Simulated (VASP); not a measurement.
Wanted: the native input for a VASP 6.6.1 run.

* Task: single point
* Functional: PBE
* Potentials or basis: VASP PAW PBE potentials, release 64 (Zr_sv, O)
* Cutoff: 520 eV
* k mesh: 4 × 6 × 6
* Occupations: gaussian, width 0.02 eV
* Spin: no spin polarisation
* Dipole correction: no
* k mesh for the DOS: 6 × 9 × 9
* Occupations for the DOS: tetrahedron
* Further INCAR settings: ALGO = Normal; EDIFF = 1e-07; NBANDS = 60

The system is ZrO2.

```xyz
12
Lattice="5.3238 0.0000 0.0000 0.0000 5.0979 0.0000 0.0000 0.0000 5.1279" Properties=species:S:1:pos:R:3 pbc="T T T"
Zr    5.1607    3.7430    3.8465
Zr    0.1631    1.3549    1.2826
Zr    2.4988    1.3549    3.8465
Zr    2.8250    3.7430    1.2826
O     3.3832    4.7661    4.5911
O     1.9406    0.3318    2.0272
O     0.7213    0.3318    4.5911
O     4.6025    4.7661    2.0272
O     4.1204    2.3724   -0.0074
O     1.2034    2.7255    2.5565
O     1.4585    2.7255   -0.0074
O     3.8653    2.3724    2.5565
```

The input as run:

POSCAR

```
ZrO2
1.0
    5.3238074398      0.0000000000      0.0000000000
    0.0000000000      5.0978990560      0.0000000000
    0.0000000000      0.0000000000      5.1278547588
Zr O
4 8
Direct
    0.9693718059      0.7342335450      0.7501259482
    0.0306281941      0.2657664550      0.2501259482
    0.4693718059      0.2657664550      0.7501259482
    0.5306281941      0.7342335450      0.2501259482
    0.6354842073      0.9349096412      0.8953263700
    0.3645157927      0.0650903588      0.3953263700
    0.1354842073      0.0650903588      0.8953263700
    0.8645157927      0.9349096412      0.3953263700
    0.7739613019      0.4653607408     -0.0014523182
    0.2260386981      0.5346392592      0.4985476818
    0.2739613019      0.5346392592     -0.0014523182
    0.7260386981      0.4653607408      0.4985476818
```

INCAR.step1

```
PREC     = Accurate       # precision mode
ENCUT    = 520            # plane-wave cutoff, eV
EDIFF    = 1E-7           # SCF threshold, eV
ISMEAR   = 0              # smearing method
SIGMA    = 0.02           # smearing width, eV
LREAL    = False          # projectors in reciprocal space
LASPH    = True           # aspherical terms in the spheres
NELM     = 100            # most SCF steps
ALGO     = Normal         # electronic algorithm
ISIF     = 2              # what is computed and relaxed
LWAVE    = False          # write WAVECAR
LCHARG   = True           # write CHGCAR
LMAXMIX  = 4              # l up to which the mixer works
GGA      = PE             # functional
NBANDS   = 60             # bands
```

KPOINTS.step1

```
regular mesh
0
Gamma
  4 6 6
```

INCAR.step2

```
PREC     = Accurate       # precision mode
ENCUT    = 520            # plane-wave cutoff, eV
EDIFF    = 1E-7           # SCF threshold, eV
ISMEAR   = -5             # smearing method
SIGMA    = 0.02           # smearing width, eV
LREAL    = False          # projectors in reciprocal space
LASPH    = True           # aspherical terms in the spheres
NELM     = 100            # most SCF steps
ALGO     = Normal         # electronic algorithm
ISIF     = 2              # what is computed and relaxed
LWAVE    = False          # write WAVECAR
LCHARG   = False          # write CHGCAR
LMAXMIX  = 4              # l up to which the mixer works
GGA      = PE             # functional
LORBIT   = 11             # projections on sites
NBANDS   = 60             # bands
NEDOS    = 1001           # points of the DOS
ICHARG   = 11             # starting density
```

KPOINTS.step2

```
regular mesh
0
Gamma
  6 9 9
```

Potentials or basis: VASP PAW PBE potentials, release 64 (Zr_sv, O).

Command:

```bash
$ cat potpaw_PBE.64/Zr_sv/POTCAR potpaw_PBE.64/O/POTCAR > POTCAR
$ cp INCAR.step1 INCAR
$ cp KPOINTS.step1 KPOINTS
$ mpirun -np 1 vasp_std > vasp.out
$ cp INCAR.step2 INCAR
$ cp KPOINTS.step2 KPOINTS
$ mpirun -np 1 vasp_std > vasp.out
```

It gave:

```json
{
  "Valence electrons inside the program's atomic spheres": "Zr 9.59; O 5.08, 5.09 (each value once)"
}
```

It took 9.6 min on 1 thread of Intel(R) Xeon(R) 6975P-C (Granite Rapids) (shared host), peak memory 0.64 GiB.
